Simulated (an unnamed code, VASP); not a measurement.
TiAl3 in VASP and in the unnamed code

```
CELL_PARAMETERS angstrom
-1.92267 1.92267 4.31140
1.92267 -1.92267 4.31140
1.92267 1.92267 -4.31140
ATOMIC_POSITIONS crystal
Ti 0.00000 0.00000 0.00000
Al 0.50000 0.50000 0.00000
Al 0.75000 0.25000 0.50000
Al 0.25000 0.75000 0.50000
```

Alike in both runs: task relaxation of cell and atoms; functional PBE; dispersion D3(BJ); k mesh 16 × 16 × 16; occupations gaussian, width 0.1 eV; no spin polarisation.

|  | VASP | unnamed code |
| --- | --- | --- |
| version | VASP 6.6.1 | unnamed code |
| potentials or method | VASP PAW PBE potentials, release 64 (Ti_sv, Al) | scalar-relativistic, plane waves, PAW |
| plane-wave cutoff (eV) | 600 | 420 |
| valence electrons in the cell | 21 | 21 |

The unnamed code gave:

* gap on the k mesh at the Fermi level, each at its own relaxed structure (eV): none
* relaxed volume (Å³/atom): 15.29
* relaxed length of the cell vector where the two differ most in proportion (Å): 5.025

**Question.** Which values does VASP return?

**Answer.** gap on the k mesh at the Fermi level, each at its own relaxed structure (eV): none; relaxed volume (Å³/atom): 15.29; relaxed length of the cell vector where the two differ most in proportion (Å): 5.024.

A gap of «none» marks a metal or a gap that the smearing closes.

Time and hardware:

|  | VASP | unnamed code |
| --- | --- | --- |
| wall time | not given | 84 s |
| run on | 1 core | 1 thread |
| processor | AMD EPYC 9R45 (Zen 5) | Arm Neoverse V2 |
| launch command | `mpirun -np 1 vasp_std > vasp.out` | `dft run input.yaml --threads 1 --pin off --max-ram 2560MiB --backend cpu --events-out ev --progress --plain --runs-dir out` |

Each run was timed once on a host shared with other jobs, which can slow it. The unnamed code's time covers its whole relaxation, of 5 steps. The unnamed code was a development build.
